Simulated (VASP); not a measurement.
A run of VASP 6.6.1:

Contents of INCAR:

```
  PREC = Accurate
  ENCUT = 520
  EDIFF = 1E-8
  ISMEAR = -1
  SIGMA = 0.03
  LREAL = False
  LASPH = True
  NELM = 100
  ALGO = Normal
  ISIF = 2
  LWAVE = False
  LCHARG = False
  GGA = PE
  LEFG = True
  NBANDS = 10
```

File KPOINTS:

```
regular mesh
0
Gamma
  15 15 8
```

POSCAR

```
Li
1.0
    3.1720176844      0.0000000000      0.0000000000
   -1.5860088422      2.7470478959      0.0000000000
    0.0000000000      0.0000000000      5.1928881046
Li
2
Direct
    0.3333333333      0.6666666667      0.2500000000
    0.6666666667      0.3333333333      0.7500000000
```

Potentials or basis: VASP PAW PBE potentials, release 64 (Li_sv).

Command:

```console
$ cat potpaw_PBE.64/Li_sv/POTCAR > POTCAR
$ mpirun -np 1 vasp_std > vasp.out
```

Hardware: 1 thread of Intel(R) Xeon(R) 6975P-C (Granite Rapids) (shared host).

Problem. How long does it take, and how much memory?

Solution. Wall time 15 s on 1 thread of Intel(R) Xeon(R) 6975P-C (Granite Rapids), on a shared host, peak memory 0.17 GiB. Counts: scf iterations 12, k points 135.
